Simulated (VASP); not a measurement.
Runs of VASP 6.6.1 on MnHg. The structure is that of space group Pm-3m (No. 221), or close to it. The cells are those of the table. 

```tsv
spin	cell	gap on the mesh (eV)	pressure (GPa)	moment (μB)
off	a = 3.542, b = 3.542, c = 3.569 Å, 2 atoms	none	-19.6	-
collinear, ferromagnetic start	a = 3.127, b = 3.127, c = 3.151 Å, 2 atoms	none	(d)	3.41
collinear, ferromagnetic start	a = 2.974, b = 2.974, c = 2.997 Å, 2 atoms	none	(b)	2.79
collinear, ferromagnetic start	a = 2.863, b = 2.863, c = 2.884 Å, 2 atoms	none	(a)	2.44
collinear, ferromagnetic start	a = 3.052, b = 3.052, c = 3.076 Å, 2 atoms	none	(c)	3.14
collinear, ferromagnetic start	a = 3.198, b = 3.198, c = 3.222 Å, 2 atoms	none	11.1	3.67
```

Alike in all rows: task single point; level PBE; potentials or basis VASP PAW PBE potentials, release 64 (Mn_pv, Hg); k mesh 12 × 12 × 12; cutoff (eV) 520; smearing fermi-dirac 0.05 eV.

Problem. Fill in the values left out.

Solution. (a) 102.8; (b) 55.1; (c) 34.4; (d) 20.3.

Caveats: spin-orbit coupling is left out, which moves the levels of the heavy elements; the cell stands under pressure (at least some runs); the cell stands under tension (at least some runs).

A k mesh can miss the band edges, and the runs leave out spin-orbit coupling on Hg.

A gap of «none» marks levels without a gap at the run's occupations.

Cost: 6 timed runs behind this (PBE single point; inputs of 2 atoms) took 55 s to 3 min of wall time each (median 90 s), on one MPI rank of Intel Xeon 6975P-C (Granite Rapids) or Intel Xeon 8481C. Launch command: `mpirun -np 1 vasp_std > vasp.out`. The hosts were shared, so the times are rough.
